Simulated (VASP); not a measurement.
Tl3Zn, 4 atoms in the cell. Symmetry: Fm-3m, No. 225, cubic system. The conventional cell has a = 7.088 Å, b = 7.088 Å, c = 7.088 Å, α = 90.00°, β = 90.00°, γ = 90.00°. Zn (site symmetry m-3m) has 14 Tl at 3.07 to 3.54 Å within 4.0 Å. Within 4.0 Å of Tl (site symmetry m-3m) lie 8 Tl at 3.07 Å and 6 Zn at 3.54 Å. Tl (site symmetry -43m) has 4 Zn at 3.07 Å and 10 Tl at 3.07 to 3.54 Å within 4.0 Å. 

| Item | Value |
| --- | --- |
| Program | VASP 6.6.1 |
| Task | single point |
| Functional | LDA |
| Potentials or basis | VASP PAW LDA potentials, release 64 (Zn, Tl_d) |
| Cutoff | 520 eV |
| k mesh | 4 × 4 × 4 |
| Occupations | methfessel-paxton, width 0.3 eV |
| Spin | no spin polarisation |
| Dipole correction | no |
| Further INCAR settings | ALGO = Normal; EDIFF = 1e-06; NBANDS = 34 |

Potentials or basis: VASP PAW LDA potentials, release 64 (Zn, Tl_d).

Launch:

```bash
$ cat potpaw_LDA.64/Zn/POTCAR potpaw_LDA.64/Tl_d/POTCAR > POTCAR
$ mpirun -np 1 vasp_std > vasp.out
```

Hardware: 1 thread of AMD EPYC 7R32 (Zen 2), with other jobs on the host.

Estimate the wall time of this run.

Wall time 30 s on 1 thread of AMD EPYC 7R32 (Zen 2) (shared host), peak memory 0.17 GiB. Counts: scf iterations 12, k points 8.
